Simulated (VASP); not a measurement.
Here is a VASP 6.6.1 calculation.

File INCAR:

```
  PREC = Accurate
  ENCUT = 520
  EDIFF = 1E-6
  ISMEAR = 0
  SIGMA = 0.1
  LREAL = False
  LASPH = True
  NELM = 100
  ALGO = Normal
  ISIF = 2
  LWAVE = False
  LCHARG = True
  GGA = PE
  LELF = True
  LVHAR = True
  NBANDS = 20
```

Contents of KPOINTS:

```
regular mesh
0
Gamma
  6 6 2
```

POSCAR

```
KSiTe2
1.0
    4.1181060779     -0.0000000031      0.0000000000
   -2.0590530362      3.5663844805      0.0000000000
    0.0000000000      0.0000000000      8.3324462903
K Si Te
1 1 2
Direct
    0.0000000000      0.0000000000      0.5000000000
    0.0000000000      0.0000000000      0.0000000000
    0.6666666667      0.3333333333      0.8141095447
    0.3333333333      0.6666666667      0.1858904553
```

Potentials or basis: VASP PAW PBE potentials, release 64 (K_sv, Si, Te).

Launch:

```console
$ cat potpaw_PBE.64/K_sv/POTCAR potpaw_PBE.64/Si/POTCAR potpaw_PBE.64/Te/POTCAR > POTCAR
$ mpirun -np 1 vasp_std > vasp.out
```

(1) Predict the pressure.

(2) Predict the band gap on the k mesh.

Answers

(1) 0.0 GPa.

(2) zero (an odd number of electrons rules out a gap without spin polarisation).

Caveat: the k points lie up to 0.38 Å⁻¹ apart, too coarse for converged energies and pressures of a metal; spin-orbit coupling is left out, which moves the levels of the heavy elements; an odd number of electrons without spin polarisation forces a metal; a magnetic or distorted state may lie lower.

Cost: the PBE single point behind this (4 atoms in its input) needed 16 s on one MPI rank of Intel Xeon 6975P-C (Granite Rapids). The host was shared with other jobs, which can slow a run.
